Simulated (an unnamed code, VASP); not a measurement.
## Two plane-wave programs on NiO

The input INCAR:

```
  ALGO = Normal
  EDIFF = 1E-6
  ENCUT = 700
  GGA = PE
  GGA_COMPAT = False
  ISIF = 2
  ISMEAR = 0
  ISPIN = 2
  LASPH = True
  LCHARG = False
  LDAU = True
  LDAUJ = 0 0
  LDAUL = 2 -1
  LDAUPRINT = 1
  LDAUTYPE = 2
  LDAUU = 6.2 0
  LMAXMIX = 4
  LORBIT = 11
  LREAL = False
  LWAVE = False
  MAGMOM = 2 -2 0 0
  NBANDS = 36
  NELM = 200
  PREC = Accurate
  SIGMA = 0.05
```

Contents of KPOINTS:

```
k-points
0
Gamma
  8 8 6
```

The input POSCAR:

```
NiO
1.0
    0.0000000000      2.1337902789     -2.1337902789
    0.0000000000      2.1337902789      2.1337902789
    4.2675805578      0.0000000000      0.0000000000
Ni O
2 2
Direct
    0.0000000000      0.0000000000      0.0000000000
    0.5000000000      0.5000000000      0.5000000000
    0.0000000000      1.0000000000      0.5000000000
    0.5000000000      1.5000000000      1.0000000000
```

Input for the unnamed code:

```yaml
crystal:
  lattice:
    - [0.0, 2.1337902789, -2.1337902789]
    - [0.0, 2.1337902789, 2.1337902789]
    - [4.2675805578, 0.0, 0.0]
  atoms:
    - { symbol: Ni, position: [0.0, 0.0, 0.0], spin: 2.0 }
    - { symbol: O, position: [0.0, 1.0, 0.5] }
    - { symbol: Ni, position: [0.5, 0.5, 0.5], spin: -2.0 }
    - { symbol: O, position: [0.5, 1.5, 1.0] }
basis:
  ecutwfc: 420
  ecutrho_ratio: 4
kpoints:
  mp_grid: { grid: [8, 8, 6] }
hamiltonian:
  xc: pbe
  hubbard: { sites: [{ species: Ni, l: d, u_eff: 6.2 }] }
scf:
  occupations: { method: gaussian, width: 0.05 }
  lower_state_search: "off"
output:
  forces: true
  stress: true
  eigenvalues: true
  populations: true
  hubbard: { sites: [{ species: Ni, l: d }] }
magnetization:
  spin_polarized: true
checkpoint:
  read: start.run
  write: ck
  compress: false
  write_wavefunctions: false
  write_every: 100000
```

Alike in both runs: task single point; functional PBE; k mesh 8 × 8 × 6; occupations gaussian, width 0.05 eV; collinear spin; Hubbard terms Ni d U = 6.2 eV.

```csv
,VASP,unnamed code
version,VASP 6.6.1,unnamed code
potentials or method,"VASP PAW PBE potentials, release 64 (Ni_sv_GW, O)","scalar-relativistic, plane waves, PAW"
plane-wave cutoff (eV),700,420
valence electrons in the cell,48,48
```

The unnamed code gave:

* gap on the k mesh at the Fermi level (eV): 2.00
* least direct gap on the mesh (eV): 2.97
* pressure (GPa): 0.2
* net moment per atom (μB): 0.00
* size of the moment on the site where the two differ most (μB): 1.74

Problem. Which values does VASP return?

Solution. gap on the k mesh at the Fermi level (eV): 2.07; least direct gap on the mesh (eV): 3.47; pressure (GPa): -2.2; net moment per atom (μB): 0.00; size of the moment on the site where the two differ most (μB): 1.80.

Site moments also hang on the region over which each program counts them. The programs project onto different local orbitals, so the same U acts differently, and such runs can settle in different states. The unnamed code's warnings: stability check not made.

How long it took:

|  | unnamed code | VASP |
| --- | --- | --- |
| wall time | 1.9 s | not given |
| run on | 4 threads | 1 core |
| processor | AMD EPYC 9R14 (Zen 4) | Intel Xeon Platinum 8259CL (Skylake/Cascade Lake) |
| launch command | `dft run input.yaml --threads 4 --pin off --max-ram 10240MiB --backend cpu --events-out ev --progress --plain --runs-dir out` | `mpirun -np 1 vasp_std > vasp.out` |

Each time is that of a single run on a shared host, so it is rough. A time includes anything else that the run computed. The unnamed code was a development build. These times show the scale of the cost.
